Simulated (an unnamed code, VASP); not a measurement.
ZrTi3C4 in VASP and in the unnamed code

```
CELL_PARAMETERS angstrom
3.39794 0.00000 0.00000
0.00000 4.80541 0.00000
0.00000 0.00000 6.79588
ATOMIC_POSITIONS crystal
Zr 0.50000 0.50000 0.50000
Ti 0.00000 0.00000 0.25000
Ti 0.00000 0.00000 0.75000
Ti 0.50000 0.50000 0.00000
C 0.00000 0.50000 0.75000
C 0.50000 0.00000 0.00000
C 0.00000 0.50000 0.25000
C 0.50000 0.00000 0.50000
```

Alike in both runs: task relaxation of cell and atoms; functional PBE; k mesh 6 × 4 × 4; occupations gaussian, width 0.1 eV; no spin polarisation.

```csv
,VASP,unnamed code
version,VASP 6.6.1,unnamed code
potentials or method,"VASP PAW PBE potentials, release 64 (Zr_sv, Ti_sv, C)","scalar-relativistic, plane waves, PAW"
plane-wave cutoff (eV),600,420
valence electrons in the cell,64,64
```

|  | VASP | unnamed code | unnamed code less VASP |
| --- | --- | --- | --- |
| gap on the k mesh at the Fermi level, each at its own relaxed structure (eV) | none | none | - |
| relaxed volume (Å³/atom) | 10.95 | 10.95 | -0.003 |
| relaxed length of the cell vector where the two differ most in proportion (Å) | 3.150 | 3.147 | -0.0035 |

A gap of «none» marks a metal or a gap that the smearing closes.

Noted on VASP's run: the volume moved by over 15 %.

Run times:

|  | VASP | unnamed code |
| --- | --- | --- |
| wall time | not given | 75 s |
| run on | 1 core | 1 thread |
| processor | Intel Xeon 6975P-C (Granite Rapids) | Arm Neoverse V1 |
| launch command | `mpirun -np 1 vasp_std > vasp.out` | `dft run input.yaml --threads 1 --pin off --max-ram 2560MiB --backend cpu --events-out ev --progress --plain --runs-dir out` |

Each time is that of a single run on a host shared with other jobs, which can slow it. The unnamed code's time covers its whole relaxation, of 7 steps. The unnamed code was a development build. These times show the scale of the cost.
